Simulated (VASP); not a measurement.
# MnS: single point with PBE+U

Crystal: MnS.

```
Mn S
1.0
     0.00000    5.20900    5.20900
     2.60450    0.00000    2.60450
     2.60450    2.60450    0.00000
Mn S
2 2
Direct
  0.00000 0.00000 0.00000
  0.50000 0.00000 0.00000
  0.25000 0.50000 0.50000
  0.75000 0.50000 0.50000
```

| Property | Result |
| --- | --- |
| Program | VASP 6.6.1 |
| Task | single point |
| Functional | PBE |
| Potentials or basis | VASP PAW PBE potentials, release 64 (Mn_sv, S) |
| Cutoff | 680 eV |
| k mesh | 4 × 8 × 8 |
| Occupations | fermi-dirac, width 0.05 eV |
| Spin | no spin polarisation |
| Hubbard terms | Mn d U = 4.0 eV |
| Dipole correction | no |
| Further INCAR settings | ALGO = Normal; EDIFF = 1e-06; NBANDS = 29 |

```
Pressure               : -15.7 GPa
Band gap on the k mesh : zero (bands 21 and 22 overlap by 0.43 eV)
```

Levels at points of the mesh, in eV from the Fermi level:
| k point | band 19 | band 20 | band 21 | band 22 | band 23 | band 24 | band 25 | band 26 |
| --- | --- | --- | --- | --- | --- | --- | --- | --- |
| (0.00, 0.00, 0.00) | -0.74 | -0.13 | -0.13 | 0.01 | 1.24 | 1.24 | 3.43 | 3.91 |
| (0.50, 0.00, 0.00) | -0.42 | -0.42 | -0.32 | -0.32 | 2.62 | 2.62 | 2.62 | 2.62 |
| (0.00, 0.50, 0.00) | -0.13 | -0.13 | -0.13 | 0.01 | 1.64 | 2.37 | 2.99 | 3.91 |
| (0.50, 0.50, 0.00) | -0.12 | -0.12 | -0.05 | -0.05 | 2.49 | 2.49 | 2.82 | 2.82 |

Eigenvalues of the final occupation matrices:
```
    site  spin  trace               eigenvalues
site 1 d     1   2.39  0.10 0.10 0.73 0.73 0.73
site 1 d     2   2.39  0.10 0.10 0.73 0.73 0.73
site 2 d     1   2.39  0.10 0.10 0.73 0.73 0.73
site 2 d     2   2.39  0.10 0.10 0.73 0.73 0.73
```

Wall time 83 s on 1 thread of Intel(R) Xeon(R) 6975P-C (Granite Rapids) (shared host), peak memory 0.27 GiB.

Caveat: the cell stands under tension; the run has no spin polarisation; U without spin polarisation on a metal has little footing. Spin polarisation is off, so any magnetic state and its effect on volume and gap are missing.
